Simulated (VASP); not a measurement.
# Dy2Be3O (P-62m) in VASP: further runs

The runs below take Dy2Be3O through single point, relaxation of cell and atoms, with PBE.

All numbers are computed with VASP 6.6.1; they aren't measurements. Logs are shortened: lines on timing, memory, paths and dates and some standing lists are left out, and cuts for length are marked.

## 1. The cell of the first run

Symmetry: P-62m, No. 189, hexagonal system. Conventional cell: a = 4.500 Å, b = 4.500 Å, c = 5.189 Å, α = 90.00°, β = 90.00°, γ = 120.00°. Dy (site symmetry -6) has 3 Dy at 2.60 Å and 3 O at 2.60 Å and 6 Be at 2.92 Å within 3.4 Å. Within 3.1 Å of Be (site symmetry m2m) lie 4 Be at 2.31 Å and 4 Dy at 2.92 Å. Within 3.4 Å of O (site symmetry -62m) lie 6 Dy at 2.60 Å and 6 Be at 3.25 Å.

The cell was generated, and may not be a known phase.

## 2. Single point, PBE

INCAR

```
SYSTEM = Dy2Be3O
ALGO     = Normal         ! electronic algorithm
EDIFF    = 1E-6           ! SCF threshold, eV
ENCUT    = 600            ! plane-wave cutoff, eV
GGA      = PE             ! functional
GGA_COMPAT= .False.      
ISIF     = 2              ! what is computed and relaxed
ISMEAR   = 0              ! smearing method
LASPH    = .True.         ! aspherical terms in the spheres
LCHARG   = .False.        ! write CHGCAR
LMAXMIX  = 6              ! l up to which the mixer works
LREAL    = .False.        ! projectors in reciprocal space
LWAVE    = .False.        ! write WAVECAR
NBANDS   = 24             ! bands
NELM     = 200            ! most SCF steps
PREC     = Accurate       ! precision mode
SIGMA    = 0.1            ! smearing width, eV
```

KPOINTS

```
k-points
0
Gamma
  6 6 4
  0 0 0
```

POSCAR

```
Dy2Be3O
1.0
    4.4998517126      0.0000000000      0.0000000000
   -2.2499258563      3.8969858964      0.0000000000
    0.0000000000      0.0000000000      5.1894742523
Dy Be O
2 3 1
Direct
    0.3333333333      0.6666666667      0.0000000000
    0.6666666667      0.3333333333      0.0000000000
    0.5665569067      0.0000000000      0.5000000000
    0.0000000000      0.5665569067      0.5000000000
    0.4334430933      0.4334430933      0.5000000000
    0.0000000000      0.0000000000      0.0000000000
```

Potentials or basis: VASP PAW PBE potentials, release 64 (Dy_3, Be, O), 4f in core.

Started as:

```bash
> cat potpaw_PBE.64/Dy_3/POTCAR potpaw_PBE.64/Be/POTCAR potpaw_PBE.64/O/POTCAR > POTCAR
> mpirun -np 1 vasp_std > vasp.out
```

OUTCAR:

```text
SYSTEM = Dy2Be3O
   EDIFF = 1E-6
   ENCUT = 600
   GGA = PE
   ISIF = 2
   ISMEAR = 0
   LASPH = .True.
   LREAL = .False.
   NELM = 200
   PREC = Accurate

 ion  position               nearest neighbor table
   1  0.333  0.667  0.000-   6 2.60   2 2.60   2 2.60   6 2.60   6 2.60   2 2.60   4 2.92   4 2.92
                             3 2.92   3 2.92   5 2.92   5 2.92
   2  0.667  0.333  0.000-   1 2.60   6 2.60   1 2.60   6 2.60   6 2.60   1 2.60   3 2.92   3 2.92
                             4 2.92   4 2.92   5 2.92   5 2.92
   3  0.567  0.000  0.500-   5 2.31   4 2.31   5 2.31   4 2.31   2 2.92   2 2.92   1 2.92   1 2.92

   4  0.000  0.567  0.500-   5 2.31   5 2.31   3 2.31   3 2.31   1 2.92   1 2.92   2 2.92   2 2.92

   5  0.433  0.433  0.500-   4 2.31   4 2.31   3 2.31   3 2.31   2 2.92   2 2.92   1 2.92   1 2.92

   6  0.000  0.000  0.000-   1 2.60   2 2.60   2 2.60   1 2.60   2 2.60   1 2.60

  LATTYP: Found a hexagonal cell.
 ALAT       =     4.4998517126
 C/A-ratio  =     1.1532545034

  Lattice vectors:

 A1 = (   4.4998517126,   0.0000000000,   0.0000000000)
 A2 = (  -2.2499258563,   3.8969858964,   0.0000000000)
 A3 = (   0.0000000000,   0.0000000000,   5.1894742523)

Analysis of symmetry for initial positions (statically):
=====================================================================
 Subroutine PRICEL returns:
 Original cell was already a primitive cell.

 Routine SETGRP: Setting up the symmetry group for a
 hexagonal supercell.

 Subroutine GETGRP returns: Found 12 space group operations
 (whereof 12 operations were pure point group operations)
 out of a pool of 24 trial point group operations.

The static configuration has the point symmetry D_3h.

Analysis of symmetry for dynamics (positions and initial velocities):
=====================================================================
 Subroutine PRICEL returns:
 Original cell was already a primitive cell.

 Routine SETGRP: Setting up the symmetry group for a
 hexagonal supercell.

 Subroutine GETGRP returns: Found 12 space group operations
 (whereof 12 operations were pure point group operations)
 out of a pool of 24 trial point group operations.

The dynamic configuration has the point symmetry D_3h.

 Subroutine INISYM returns: Found 12 space group operations
 (whereof 12 operations are pure point group operations),
 and found     1 'primitive' translations

----------------------------------------------------------------------------------------

                                     Primitive cell
[... 99 lines left out ...]
   IBRION =     -1    ionic relax: 0-MD 1-quasi-New 2-CG
   NFREE  =      0    steps in history (QN), initial steepest desc. (CG)
   ISIF   =      2    stress and relaxation
   ISYM   =      2    0-nonsym 1-usesym 2-fastsym
   POTIM  = 0.5000    time-step for ionic-motion
   TEBEG  =    0.0;   TEEND  =   0.0 temperature during run
   PSTRESS=    0.0 pullay stress
   NELECT =      30.0000    total number of electrons
   NUPDOWN=      -1.0000    fix difference up-down
   EMIN   =  10.00;   EMAX   =-10.00  energy-range for DOS
   EFERMI =   0.00;   METHOD = LEGACY
   ISMEAR =     0;   SIGMA  =   0.10  broadening in eV -4-tet -1-fermi 0-gaus
   EFERMI_NEDOS =   21; number of points for ismear=-14 and -15
   IALGO  =     38    algorithm
   IMIX   =      4    mixing-type and parameters
     AMIX     =   0.40;   BMIX     =  1.00
     AMIX_MAG =   1.60;   BMIX_MAG =  1.00
  volume/ion in A,a.u.               =      15.17       102.35
  Fermi-wavevector in a.u.,A,eV,Ry     =   1.130920  2.137128 17.401572  1.278979
  Thomas-Fermi vector in A             =   2.267617
   LORBIT       =      0    0 simple, 1 ext, 2 COOP (PROOUT), +10 PAW based schemes
   GGA     = PE    functional components
   LHFCALC =     F    Hartree Fock is set to
   AEXX    =    0.0000 exact exchange contribution
   IVDW    =     0    specifies the selected vdW correction
   LEPSILON=     F    determine dielectric tensor
   LRPA    =     F    only Hartree local field effects (RPA)
 non-spin polarized calculation
 Gauss-broadening in eV      SIGMA  =   0.10
  energy-cutoff  :      600.00
  volume of cell :       91.00
 maximum number of plane-waves:      3066
 NGX is ok and might be reduce to    36
   NGX = 17   NGY = 17   NGZ = 21

 number of electron      30.0000000 magnetization

 Free energy of the ion-electron system (eV)
  ---------------------------------------------------
  ext. energy  EPLUGINS =         0.00000000
  ---------------------------------------------------
  free energy    TOTEN  =       -23.29066854 eV

  energy without entropy =      -23.27163687  energy(sigma->0) =      -23.28115270

 E-fermi :   3.8540     XC(G=0): -10.3091

 val. band max:        3.8266308581   @ k =   0.3333   0.3333   0.0000
 cond. band min:       3.8772290945   @ k =   0.5000   0.0000   0.2500
 fundamental gap:      0.0505982365
 Fermi energy:         3.8540278698

 k-point     1 :       0.0000    0.0000    0.0000
  band No.  band energies     occupation
      1     -21.1260      2.00000
      2     -21.1260      2.00000
      3     -19.5004      2.00000
      4     -18.5262      2.00000
      5     -18.5006      2.00000
      6     -18.5006      2.00000
[... 556 lines left out ...]
     23       9.6883      0.00000
     24       9.6883      0.00000

------------------------ aborting loop because EDIFF is reached ----------------------------------------

  FORCE on cell =-STRESS in cart. coord.  units (eV):
  Direction    XX          YY          ZZ          XY          YZ          ZX
  --------------------------------------------------------------------------------------
  -------------------------------------------------------------------------------------
  Total        0.3915148      0.3915148      0.2484248      0.0000000     -0.0000000     -0.0000000
  in kB        6.8930019      6.8930019      4.3737623      0.0000000     -0.0000000     -0.0000000
  external PRESSURE =       6.0532553 kB  Pullay stress =       0.0000000 kB

 VOLUME and BASIS-vectors are now :
 -----------------------------------------------------------------------------
  energy-cutoff  :      600.00
  volume of cell :       91.00
      direct lattice vectors                 reciprocal lattice vectors
     4.499851713  0.000000000  0.000000000     0.222229545  0.128304288  0.000000000
    -2.249925856  3.896985896  0.000000000     0.000000000  0.256608576  0.000000000
     0.000000000  0.000000000  5.189474252     0.000000000  0.000000000  0.192697748

 POSITION                                       TOTAL-FORCE (eV/Angst)
 -----------------------------------------------------------------------------------
     -0.00000      2.59799      0.00000        -0.000000     -0.000000      0.000000
      2.24993      1.29900      0.00000         0.000000     -0.000000      0.000000
      2.54942      0.00000      2.59474         0.010037     -0.000000      0.000000
     -1.27471      2.20786      2.59474        -0.005018      0.008692     -0.000000
      0.97521      1.68912      2.59474        -0.005018     -0.008692      0.000000
      0.00000      0.00000      0.00000         0.000000      0.000000      0.000000
 -----------------------------------------------------------------------------------
    total drift:                                0.000000      0.000000      0.000000

  FREE ENERGIE OF THE ION-ELECTRON SYSTEM (eV)
  ---------------------------------------------------
  free  energy   TOTEN  =       -23.2906685401 eV

  energy  without entropy=      -23.2716368698  energy(sigma->0) =      -23.28115270
```

OSZICAR:

```text
N       E                     dE             d eps       ncg     rms          rms(c)
DAV:   1     0.166116632109E+03    0.16612E+03   -0.13894E+04  1008   0.127E+03
DAV:   2    -0.216643407122E+01   -0.16828E+03   -0.15888E+03  1008   0.366E+02
DAV:   3    -0.233554376219E+02   -0.21189E+02   -0.19091E+02  1504   0.716E+01
DAV:   4    -0.243313911376E+02   -0.97595E+00   -0.96632E+00  1280   0.159E+01
DAV:   5    -0.243594642161E+02   -0.28073E-01   -0.28058E-01  1384   0.309E+00    0.300E+01
DAV:   6    -0.237335848529E+02    0.62588E+00   -0.87076E+00  1456   0.145E+01    0.227E+01
DAV:   7    -0.235194127643E+02    0.21417E+00   -0.42993E+00  1432   0.958E+00    0.114E+01
DAV:   8    -0.232840913330E+02    0.23532E+00   -0.85045E-01  1456   0.490E+00    0.635E-01
DAV:   9    -0.232912861755E+02   -0.71948E-02   -0.11265E-01  1248   0.162E+00    0.540E-01
DAV:  10    -0.232907253216E+02    0.56085E-03   -0.72422E-03  1424   0.488E-01    0.186E-01
DAV:  11    -0.232906607940E+02    0.64528E-04   -0.34329E-04  1408   0.112E-01    0.352E-02
DAV:  12    -0.232906710908E+02   -0.10297E-04   -0.64513E-05  1376   0.413E-02    0.268E-02
DAV:  13    -0.232906685597E+02    0.25311E-05   -0.14318E-05  1448   0.210E-02    0.413E-03
DAV:  14    -0.232906685401E+02    0.19670E-07   -0.75066E-07   992   0.543E-03
   1 F= -.23290669E+02 E0= -.23281153E+02  d E =-.190317E-01
```

Wall time 54 s (1 thread of Intel Xeon Platinum 8559C (Emerald Rapids), shared host); peak memory 0.25 GiB.

What came out:

| Property | Result |
| --- | --- |
| Free energy | -23.2907 eV |
| Pressure | 0.6 GPa |
| Largest force | 0.010 eV/Å |
| Band gap on the k mesh | zero (bands 15 and 16 overlap by 0.87 eV) |

Forces on the atoms (eV/Å):
```
Dy   0.000  0.000  0.000
Dy   0.000  0.000  0.000
Be   0.010  0.000  0.000
Be  -0.005  0.009  0.000
Be  -0.005 -0.009  0.000
O    0.000  0.000  0.000
```

Stress tensor (GPa, compression positive):
```
0.69 0.00 0.00
0.00 0.69 0.00
0.00 0.00 0.44
```

Caveat: spin-orbit coupling is left out, which moves the levels of the heavy elements; the 4f electrons are frozen in the core, so they carry no moment and show no levels; the run has no spin polarisation.

(Part 1 of 2 ends here.)

The gap in the log of VASP goes by the Fermi energy; the results here count the filled bands.